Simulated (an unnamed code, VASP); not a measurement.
## One calculation of Sc, two programs

```xyz
1
Lattice="-1.6827 1.6827 1.6827 1.6827 -1.6827 1.6827 1.6827 1.6827 -1.6827" Properties=species:S:1:pos:R:3 pbc="T T T"
Sc    0.0000    0.0000    0.0000
```

Change from the starting cell: volume scaled by 0.84, crystal datasets.

Alike in both runs: task single point; functional LDA; k mesh 17 × 17 × 17; occupations fermi-dirac, width 0.05 eV; no spin polarisation.

|  | VASP | unnamed code |
| --- | --- | --- |
| version | VASP 6.6.1 | unnamed code |
| potentials or method | VASP PAW LDA potentials, release 64 (Sc_sv), cutoff 500 eV | all-electron PAW with datasets made for the crystal, scalar-relativistic |

|  | VASP | unnamed code | unnamed code less VASP |
| --- | --- | --- | --- |
| pressure (GPa) | 13.5 | 13.4 | -0.17 |

LDA's correlation is that of Perdew and Zunger in VASP and of Perdew and Wang (1992) in the unnamed code. The unnamed code ran all-electron here, and VASP with PAW potentials.

How long it took:

|  | VASP | unnamed code |
| --- | --- | --- |
| wall time | not given | 5.7 s |
| run on | 1 core | 1 thread |
| processor | Intel Xeon 8481C | Arm Neoverse V1 |
| launch command | `mpirun -np 1 vasp_std > vasp.out` | `dft run input.yaml --threads 1 --pin off --max-ram 2048MiB --backend cpu --events-out ev --progress --plain --runs-dir out` |

Each time is that of a single run on a shared host, so it is rough. A time includes anything else that the run computed. The unnamed code was a development build.
